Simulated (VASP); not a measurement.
# SnO2 (R-3m) in VASP: a series of runs, part 2 of 2

VASP 6.6.1. Earlier steps stand in the parts before.

### 4 Single point, r2SCAN

This run uses another cell than the first one, of 13.77 Å³/atom.

Contents of POSCAR:

```
SnO2
1.0
    1.5896794268      0.9178018400      4.7192108823
   -1.5896794268      0.9178018400      4.7192108823
    0.0000000000     -1.8356036800      4.7192108823
Sn O
1 2
Direct
    0.5000000000      0.5000000000      0.5000000000
    0.2371700000      0.2371700000      0.2371700000
    0.7628300000      0.7628300000      0.7628300000
```

Contents of INCAR.step1:

```
SYSTEM = SnO2
PREC = Accurate
ENCUT = 520
ISMEAR = 0
SIGMA = 0.01
LREAL = .False.
LASPH = .True.
NELM = 60
NBANDS = 20
GGA = PE
ALGO = Normal
EDIFF = 1E-4
LWAVE = .True.
LCHARG = .False.
```

Contents of INCAR.step2:

```
SYSTEM = SnO2
PREC = Accurate
ENCUT = 520
EDIFF = 1E-6
ISMEAR = 0
SIGMA = 0.01
LREAL = .False.
LASPH = .True.
NELM = 60
ALGO = Normal
ISIF = 2
LWAVE = .False.
LCHARG = .True.
METAGGA = R2SCAN
LMIXTAU = .True.
LELF = .True.
LVHAR = .True.
NBANDS = 20
ISTART = 1
```

Contents of KPOINTS:

```
regular mesh
0
Gamma
  8 8 8
  0 0 0
```

On the command line:

```
> cat potpaw_PBE.64/Sn_d/POTCAR potpaw_PBE.64/O/POTCAR > POTCAR
> cp INCAR.step1 INCAR
> mpirun -np 1 vasp_std > vasp.out
> cp INCAR.step2 INCAR
> mpirun -np 1 vasp_std > vasp.out
```

Run time: 7.4 min. Hardware: 1 thread of Intel Xeon Platinum 8559C (Emerald Rapids), shared host; peak memory 0.28 GiB.

It converged, with:

| Item | Value |
| --- | --- |
| Free energy | -41.6527 eV |
| Pressure | 1.8 GPa |
| Largest force | 0.040 eV/Å |
| Band gap on the k mesh | 2.82 eV (least direct gap 2.97 eV) |

Forces in eV/Å, atoms in the order of the input:
```
Sn   0.000  0.000  0.000
O    0.000  0.000  0.040
O    0.000  0.000 -0.040
```

Stress tensor (GPa, compression positive):
```
 3.29  0.00  0.00
 0.00  3.29  0.00
 0.00  0.00 -1.06
```

Levels at points of the mesh, in eV from the valence-band top:
| k point | band 11 | band 12 | band 13 | band 14 | band 15 | band 16 |
| --- | --- | --- | --- | --- | --- | --- |
| (0.00, 0.00, 0.00) | -0.87 | -0.87 | -0.15 | 2.82 | 6.72 | 12.47 |
| (0.50, 0.00, 0.00) | -1.55 | -0.60 | -0.55 | 6.55 | 8.85 | 11.29 |
| (0.50, 0.50, 0.00) | -1.20 | -0.40 | 0.00 | 6.21 | 7.97 | 12.20 |
| (0.50, 0.50, 0.50) | -1.38 | -0.81 | -0.81 | 4.13 | 6.64 | 12.69 |

Caveat: the PAW data sets were made with another functional, which shifts forces and pressure a little; spin-orbit coupling is left out, which moves the levels of the heavy elements. A k mesh can miss the band edges.

### 5 Single point, r2SCAN

This run uses another cell than the first one, of 14.13 Å³/atom.

Contents of POSCAR:

```
SnO2
1.0
    1.6035034200      0.9257831262      4.7602495585
   -1.6035034200      0.9257831262      4.7602495585
    0.0000000000     -1.8515662524      4.7602495585
Sn O
1 2
Direct
    0.5000000000      0.5000000000      0.5000000000
    0.2371700000      0.2371700000      0.2371700000
    0.7628300000      0.7628300000      0.7628300000
```

Contents of INCAR.step1:

```
  PREC = Accurate
  ENCUT = 520
  ISMEAR = 0
  SIGMA = 0.01
  LREAL = False
  LASPH = True
  NELM = 60
  NBANDS = 20
  GGA = PE
  ALGO = Normal
  EDIFF = 1E-4
  LWAVE = True
  LCHARG = False
```

Contents of INCAR.step2:

```
  PREC = Accurate
  ENCUT = 520
  EDIFF = 1E-6
  ISMEAR = 0
  SIGMA = 0.01
  LREAL = False
  LASPH = True
  NELM = 60
  ALGO = Normal
  ISIF = 2
  LWAVE = False
  LCHARG = False
  METAGGA = R2SCAN
  LMIXTAU = True
  NBANDS = 20
  ISTART = 1
```

Contents of KPOINTS:

```
regular mesh
0
Gamma
  8 8 8
```

Potentials or basis: VASP PAW PBE potentials, release 64 (Sn_d, O).

On the command line:

```
> cat potpaw_PBE.64/Sn_d/POTCAR potpaw_PBE.64/O/POTCAR > POTCAR
> cp INCAR.step1 INCAR
> mpirun -np 1 vasp_std > vasp.out
> cp INCAR.step2 INCAR
> mpirun -np 1 vasp_std > vasp.out
```

OUTCAR:

```text
PREC = Accurate
   ENCUT = 520
   EDIFF = 1E-6
   ISMEAR = 0
   LREAL = False
   LASPH = True
   NELM = 60
   ISIF = 2
   METAGGA = R2SCAN
   ISTART = 1

 ion  position               nearest neighbor table
   1  0.500  0.500  0.500-   2 2.11   3 2.11   2 2.11   2 2.11   3 2.11   3 2.11
   2  0.237  0.237  0.237-   1 2.11   1 2.11   1 2.11
   3  0.763  0.763  0.763-   1 2.11   1 2.11   1 2.11

  LATTYP: Found a trigonal (rhomboedric) cell.
 ALAT       =     5.1076681053
[... 196 lines left out ...]
      3     -17.1672      2.00000
      4     -16.9269      2.00000
      5     -16.9269      2.00000
      6     -15.7440      2.00000
[... 541 lines left out ...]
     19      17.3903      0.00000
     20      20.4314      0.00000

 [... further k-points ...]
[... 5 lines left out ...]
  --------------------------------------------------------------------------------------
  -------------------------------------------------------------------------------------
  Total       -0.5230281     -0.5230281     -0.9477381      0.0000000     -0.0000000      0.0000000
  in kB      -19.7640301    -19.7640299    -35.8128416      0.0000000     -0.0000000      0.0000000
  external PRESSURE =     -25.1136338 kB  Pullay stress =       0.0000000 kB

 VOLUME and BASIS-vectors are now :
 -----------------------------------------------------------------------------
  energy-cutoff  :      520.00
  volume of cell :       42.40
      direct lattice vectors                 reciprocal lattice vectors
     1.603503420  0.925783126  4.760249558     0.311817233  0.180027765  0.070024340
    -1.603503420  0.925783126  4.760249558    -0.311817233  0.180027765  0.070024340
     0.000000000 -1.851566252  4.760249558     0.000000000 -0.360055529  0.070024340

 POSITION                                       TOTAL-FORCE (eV/Angst)
 -----------------------------------------------------------------------------------
      0.00000      0.00000      7.14037         0.000000      0.000000      0.000000
      0.00000      0.00000      3.38697        -0.000000     -0.000000     -0.273680
      0.00000      0.00000     10.89378        -0.000000      0.000000      0.273680
 -----------------------------------------------------------------------------------
    total drift:                                0.000000      0.000000      0.000000

  FREE ENERGIE OF THE ION-ELECTRON SYSTEM (eV)
  ---------------------------------------------------
  free  energy   TOTEN  =       -41.6517791285 eV

  energy  without entropy=      -41.6517791285  energy(sigma->0) =      -41.65177913
```

OSZICAR.step1:

```text
N       E                     dE             d eps       ncg     rms          rms(c)
DAV:   1     0.258354996520E+03    0.25835E+03   -0.14004E+04  2756   0.191E+03
DAV:   2     0.809555430118E+01   -0.25026E+03   -0.23616E+03  2820   0.484E+02
DAV:   3    -0.203206307814E+02   -0.28416E+02   -0.28153E+02  3072   0.142E+02
DAV:   4    -0.211257145937E+02   -0.80508E+00   -0.80438E+00  2864   0.255E+01
DAV:   5    -0.211417792462E+02   -0.16065E-01   -0.16064E-01  3220   0.384E+00    0.108E+01
DAV:   6    -0.182006738548E+02    0.29411E+01   -0.11331E+01  3864   0.565E+01    0.443E+00
DAV:   7    -0.182021850977E+02   -0.15112E-02   -0.66486E-01  2696   0.664E+00    0.213E+00
DAV:   8    -0.181863495039E+02    0.15836E-01   -0.65307E-02  2764   0.266E+00    0.492E-01
DAV:   9    -0.181854752209E+02    0.87428E-03   -0.10584E-02  3668   0.158E+00    0.898E-02
DAV:  10    -0.181860634889E+02   -0.58827E-03   -0.18541E-03  2700   0.359E-01    0.317E-02
DAV:  11    -0.181860826452E+02   -0.19156E-04   -0.33016E-05  1932   0.685E-02
   1 F= -.18186083E+02 E0= -.18186083E+02  d E =-.502072E-55
```

It took 6.9 min on 1 thread of Intel Xeon Platinum 8559C (Emerald Rapids), shared host; peak memory 0.28 GiB.

Results:

* Free energy: -41.6518 eV
* Pressure: -2.5 GPa
* Largest force: 0.274 eV/Å
* Band gap on the k mesh: 2.62 eV (least direct gap 2.75 eV)

Forces on the atoms (eV/Å):
```
Sn   0.000  0.000  0.000
O    0.000  0.000 -0.274
O    0.000  0.000  0.274
```

Caveat: the PAW data sets were made with another functional, which shifts forces and pressure a little; spin-orbit coupling is left out, which moves the levels of the heavy elements. A k mesh can miss the band edges.

### 6 Single point, r2SCAN

This run uses another cell than the first one, of 14.50 Å³/atom.

Contents of POSCAR:

```
SnO2
1.0
    1.6170930800      0.9336291200      4.8005925800
   -1.6170930800      0.9336291200      4.8005925800
    0.0000000000     -1.8672582400      4.8005925800
Sn O
1 2
Direct
    0.5000000000      0.5000000000      0.5000000000
    0.2371700000      0.2371700000      0.2371700000
    0.7628300000      0.7628300000      0.7628300000
```

Contents of INCAR.step1:

```
PREC = Accurate
ENCUT = 520
ISMEAR = 0
SIGMA = 0.01
LREAL = False
LASPH = True
NELM = 80
NBANDS = 20
GGA = PE
ALGO = Normal
EDIFF = 1E-4
LWAVE = True
LCHARG = False
```

Contents of INCAR.step2:

```
PREC = Accurate
ENCUT = 520
EDIFF = 1E-6
ISMEAR = 0
SIGMA = 0.01
LREAL = False
LASPH = True
NELM = 80
ALGO = Normal
ISIF = 2
LWAVE = False
LCHARG = False
METAGGA = R2SCAN
LMIXTAU = True
NBANDS = 20
ISTART = 1
```

Contents of KPOINTS:

```
Automatic mesh
0
Gamma
  8 8 8
```

Potentials or basis: VASP PAW PBE potentials, release 64 (Sn_d, O).

On the command line:

```
> cat potpaw_PBE.64/Sn_d/POTCAR potpaw_PBE.64/O/POTCAR > POTCAR
> cp INCAR.step1 INCAR
> mpirun -np 1 vasp_std > vasp.out
> cp INCAR.step2 INCAR
> mpirun -np 1 vasp_std > vasp.out
```

Run time: 6.8 min. Hardware: 1 thread of Intel Xeon Platinum 8559C (Emerald Rapids), shared host; peak memory 0.28 GiB.

The run converged. Its results:

| Quantity | Value |
| --- | --- |
| Free energy | -41.6233 eV |
| Pressure | -6.3 GPa |
| Largest force | 0.553 eV/Å |
| Band gap on the k mesh | 2.43 eV (least direct gap 2.54 eV) |

Forces on the atoms (eV/Å):
```
Sn   0.000  0.000  0.000
O    0.000  0.000 -0.553
O    0.000  0.000  0.553
```

Stress tensor (GPa, compression positive):
```
-6.52  0.00  0.00
 0.00 -6.52  0.00
 0.00  0.00 -5.75
```

Levels at points of the mesh, in eV from the valence-band top:
```tsv
k point	band 10	band 11	band 12	band 13	band 14	band 15	band 16	band 17
(0.00, 0.00, 0.00)	-1.26	-0.88	-0.88	-0.11	2.43	6.43	11.95	11.95
(0.50, 0.00, 0.00)	-2.94	-1.46	-0.57	-0.56	5.99	8.48	10.89	13.14
(0.50, 0.50, 0.00)	-3.03	-1.14	-0.43	-0.02	5.70	7.66	11.66	11.97
(0.50, 0.50, 0.50)	-1.32	-1.25	-0.83	-0.83	3.68	6.31	12.15	12.15
```

Caveat: the cell stands under tension; the PAW data sets were made with another functional, which shifts forces and pressure a little; spin-orbit coupling is left out, which moves the levels of the heavy elements.

### 7 Summary

```tsv
cell	gap on the mesh (eV)	pressure (GPa)	largest force (eV/Å)
a = 4.973 Å, angles 36.6°, 3 atoms	3.25	12.8	0.79
a = 5.019 Å, angles 36.6°, 3 atoms	3.03	6.9	0.39
a = 5.064 Å, angles 36.6°, 3 atoms	2.82	1.8	0.04
a = 5.108 Å, angles 36.6°, 3 atoms	2.62	-2.5	0.27
a = 5.151 Å, angles 36.6°, 3 atoms	2.43	-6.3	0.55
```

Alike in all rows: task single point; level r2SCAN; potentials or basis VASP PAW PBE potentials, release 64 (Sn_d, O); no spin polarisation; k mesh 8 × 8 × 8; cutoff (eV) 520; smearing gaussian 0.01 eV.

Caveats: the PAW data sets were made with another functional, which shifts forces and pressure a little; spin-orbit coupling is left out, which moves the levels of the heavy elements; the stress differs along the axes, from 5 to 16 GPa (at least some runs); the stress differs along the axes, from 2 to 9 GPa (at least some runs); the cell stands under tension (at least some runs).

Absolute energies hang on the potentials; compare differences alone.
